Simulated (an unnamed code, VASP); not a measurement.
## SrO in VASP and in the unnamed code

```
Sr O
1.0
     3.54671    0.00000    0.00000
     0.00000    3.54671    0.00000
     0.00000    0.00000    3.54671
Sr O
1 1
Direct
  0.00000 0.00000 0.00000
  0.50000 0.50000 0.50000
```

Alike in both runs: task single point; functional PBEsol; k mesh 6 × 6 × 6; occupations gaussian, width 0.1 eV; no spin polarisation.

|  | VASP | unnamed code |
| --- | --- | --- |
| version | VASP 6.6.1 | unnamed code |
| potentials or method | VASP PAW PBE potentials, release 64 (Sr_sv, O), cutoff 600 eV | scalar-relativistic, plane waves, PAW |
| valence electrons in the cell | 16 | 16 |

VASP gave:

| Property | Result |
| --- | --- |
| gap on the k mesh at the Fermi level (eV) | 1.41 |
| least direct gap on the mesh (eV) | 1.57 |
| pressure (GPa) | -16.3 |

**Question.** Which values does the unnamed code return?

**Answer.** gap on the k mesh at the Fermi level (eV): 1.41; least direct gap on the mesh (eV): 1.58; pressure (GPa): -16.4.

VASP's potentials were made for PBE, not for PBEsol.

Run times:

- unnamed code: 1.3 s of wall time on 1 thread (processor not recorded), started by `dft run input.yaml --threads 1 --pin off --max-ram 1331MiB --backend cpu --events-out ev --progress --plain --runs-dir out`.

Each time is that of a single run on a shared host, so it is rough. A run may also have computed things that aren't shown. The unnamed code was a development build. These times show the scale of the cost.
